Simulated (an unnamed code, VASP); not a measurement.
**One calculation of MgO, two programs**

Contents of INCAR:

```
PREC     = Accurate       # precision mode
ENCUT    = 520            # plane-wave cutoff, eV
EDIFF    = 1E-6           # SCF threshold, eV
ISMEAR   = 0              # smearing method
SIGMA    = 0.02           # smearing width, eV
LREAL    = False          # projectors in reciprocal space
LASPH    = True           # aspherical terms in the spheres
NELM     = 80             # most SCF steps
ALGO     = Normal         # electronic algorithm
ISIF     = 2              # what is computed and relaxed
LWAVE    = False          # write WAVECAR
LCHARG   = True           # write CHGCAR
GGA      = PS             # functional
LELF     = True           # ELF
LVHAR    = True         
NBANDS   = 11             # bands
```

The input KPOINTS:

```
Automatic mesh
0
Gamma
  10 10 10
```

The input POSCAR:

```
MgO
1.0
    0.0000000000      2.1074818670      2.1074818670
    2.1074818670      0.0000000000      2.1074818670
    2.1074818670      2.1074818670      0.0000000000
Mg O
1 1
Direct
    1.0000000000      0.0000000000      0.0000000000
    0.5000000000      0.5000000000      0.5000000000
```

Input for the unnamed code:

```yaml
crystal:
  lattice:
    - [0.0, 2.107481867, 2.107481867]
    - [2.107481867, 0.0, 2.107481867]
    - [2.107481867, 2.107481867, 0.0]
  atoms:
    - { symbol: Mg, position: [1.0, 0.0, 0.0] }
    - { symbol: O, position: [0.5, 0.5, 0.5] }
basis:
  ecutwfc: 420
kpoints:
  mp_grid: { grid: [10, 10, 10] }
scf:
  occupations: { method: gaussian, width: 0.02 }
  n_extra_bands: 4
hamiltonian:
  xc: pbesol
  pseudopotentials: { kind: paw, paw: { folder: soft_1 } }
output:
  eigenvalues: true
  forces: true
  stress: true
```

Alike in both runs: task single point; functional PBEsol; k mesh 10 × 10 × 10; occupations gaussian, width 0.02 eV; no spin polarisation.

|  | VASP | unnamed code |
| --- | --- | --- |
| version | VASP 6.6.1 | unnamed code |
| potentials or method | VASP PAW PBE potentials, release 64 (Mg, O) | plane-wave PAW, scalar-relativistic |
| plane-wave cutoff (eV) | 520 | 420 |
| valence electrons in the cell | 8 | 16 |

The unnamed code gave:

- gap on the k mesh at the Fermi level (eV): 4.62
- pressure (GPa): 0.0

Q: Estimate VASP's values.

A: gap on the k mesh at the Fermi level (eV): 4.61; pressure (GPa): -0.6.

VASP's potentials were made for PBE, not for PBEsol, and the unnamed code warns of the same on its side. With one functional, cell and mesh, what is left measures potentials, basis and numerics. VASP's potentials hold 8 valence electrons a cell and the unnamed code's 16, so a difference there can come from the potentials and not from the codes.

How long it took:

- unnamed code: 0.33 s of wall time on 8 threads of an Arm Neoverse V1, started by `dft run input.yaml --threads 8 --pin off --max-ram 18432MiB --backend cpu --events-out ev --progress --plain --runs-dir out`.

Each time is that of a single run on a host shared with other jobs, which can slow it. A time includes anything else that the run computed. The unnamed code was a development build.
